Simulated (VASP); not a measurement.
The system is Be3Fe.

```
CELL_PARAMETERS angstrom
3.23900 0.00000 0.00000
0.00000 3.23900 0.00000
0.00000 0.00000 3.23900
ATOMIC_POSITIONS crystal
Be 0.00000 0.50000 0.50000
Be 0.50000 0.00000 0.50000
Be 0.50000 0.50000 0.00000
Fe 0.00000 0.00000 0.00000
```

Base run:

- Program: VASP 6.6.1
- Functional: BLYP
- Potentials or basis: VASP PAW PBE potentials, release 64 (Be, Fe)
- Cutoff: 600 eV
- k mesh: 7 × 7 × 7
- Occupations: fermi-dirac, width 0.15 eV
- Spin: collinear spin, ferromagnetic start
- Starting moments: [0.0, 0.0, 0.0, 4.5] μB

Its results: pressure 3.1 GPa; net moment 1.43 μB per cell; site moments Be -0.02; Fe +1.46 μB.

**Question.** The run is repeated on the same cell with these changes: functional from BLYP to LDA; potentials or basis from VASP PAW PBE potentials, release 64 (Be, Fe) to VASP PAW LDA potentials, release 64 (Be, Fe). What comes out?

**Answer.** Pressure -9.2 GPa; net moment 1.13 μB per cell; site moments Be -0.01; Fe +1.16 μB.

Caveats: the cell stands under pressure (at least some runs); the PAW data sets were made with another functional, which shifts forces and pressure a little (at least some runs); the cell stands under tension (at least some runs).

Wall times with 4 atoms in the input: LDA single point, 36 s; BLYP single point, 45 s. They ran on one MPI rank of Intel Xeon 8481C. Launch command: `mpirun -np 1 vasp_std > vasp.out`. Each time covers all that its run computed. The hosts were shared with other jobs, which can slow a run.
